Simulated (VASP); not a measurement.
Write the native input for VASP 6.6.1 that does the following.

```yaml
Task: single point
Functional: PBE
Potentials_or_basis: VASP PAW PBE potentials, release 64 (Bi_d, Se)
Cutoff: 520 eV
k_mesh: 6 × 6 × 6
Occupations: gaussian, width 0.05 eV
Spin: no spin polarisation
Dipole_correction: no
Further_INCAR_settings: ALGO = Normal; EDIFF = 1e-06; NBANDS = 32
```

The structure of Bi2Se3 lies in POSCAR:

```
Bi2Se3
1.0
    2.0413150769      1.1785538091     10.6948803845
   -2.0413150769      1.1785538091     10.6948803845
    0.0000000000     -2.3571076182     10.6948803845
Bi Se
2 3
Direct
    0.3955941725      0.3955941725      0.3955941725
    0.6044058275      0.6044058275      0.6044058275
    0.0000000000      0.0000000000      0.0000000000
    0.2210304535      0.2210304535      0.2210304535
    0.7789695465      0.7789695465      0.7789695465
```

This cell differs from its parent crystal: strain -0.025 along x and y, +0.025 along z.

The input as run:

INCAR

```
SYSTEM = Bi2Se3
PREC = Accurate
ENCUT = 520
EDIFF = 1E-6
ISMEAR = 0
SIGMA = 0.05
LREAL = .FALSE.
LASPH = .TRUE.
NELM = 80
ALGO = Normal
ISIF = 2
LWAVE = .FALSE.
LCHARG = .FALSE.
GGA = PE
NBANDS = 32
```

KPOINTS

```
regular mesh
0
G
  6 6 6
  0 0 0
```

Potentials or basis: VASP PAW PBE potentials, release 64 (Bi_d, Se).

Command:

```console
$ cat potpaw_PBE.64/Bi_d/POTCAR potpaw_PBE.64/Se/POTCAR > POTCAR
$ mpirun -np 1 vasp_std > vasp.out
```

Results of the run:

```yaml
Pressure: 1.5 GPa
Largest_force: 0.125 eV/Å
Band_gap_on_the_k_mesh: 0.89 eV
```

Caveat: the cell differs from its parent crystal (strain -0.025 along x and y, +0.025 along z); spin-orbit coupling is left out, which moves the levels of the heavy elements.

It took 35 min on 1 thread of Intel Xeon 8259CL, with other jobs on the host, peak memory 1.1 GiB.
